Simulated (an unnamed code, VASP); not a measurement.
**TeO4: VASP beside the unnamed code**

```
Te O
1.0
    -2.67374    2.67374    2.67374
     2.67374   -2.67374    2.67374
     2.67374    2.67374   -2.67374
Te O
1 4
Direct
  0.00000 0.00000 0.00000
  0.50000 0.50000 0.50000
  0.00000 0.00000 0.50000
  0.00000 0.50000 0.00000
  0.50000 0.00000 0.00000
```

Alike in both runs: task relaxation of cell and atoms; functional PBE; k mesh 4 × 4 × 4; occupations gaussian, width 0.2 eV; no spin polarisation.

|  | VASP | unnamed code |
| --- | --- | --- |
| version | VASP 6.6.1 | unnamed code |
| potentials or method | VASP PAW PBE potentials, release 64 (Te, O) | scalar-relativistic, plane waves, PAW |
| plane-wave cutoff (eV) | 600 | 420 |
| valence electrons in the cell | 30 | 40 |

|  | VASP | unnamed code | unnamed code less VASP |
| --- | --- | --- | --- |
| gap on the k mesh at the Fermi level, each at its own relaxed structure (eV) | none | none | - |
| relaxed volume (Å³/atom) | 11.37 | 11.44 | +0.069 |
| relaxed length of the cell vector where the two differ most in proportion (Å) | 4.195 | 4.204 | +0.0084 |

A gap of «none» marks a metal or a gap that the smearing closes. VASP's potentials hold 30 valence electrons a cell and the unnamed code's 40, so a difference there can come from the potentials and not from the codes.

The k mesh is coarse, so the values compare programs but aren't converged. Neither program's run includes spin-orbit coupling. Noted on VASP's run: the volume moved by over 15 %.

How long it took:

- unnamed code: 10 s of wall time on 1 thread of an AMD EPYC 7R43 (Zen 3), started by `dft run input.yaml --threads 1 --pin off --max-ram 2560MiB --backend cpu --events-out ev --progress --plain --runs-dir out`.

Each time is that of a single run on a host shared with other jobs, which can slow it. The unnamed code's time covers its whole relaxation, of 8 steps. The unnamed code was a development build.
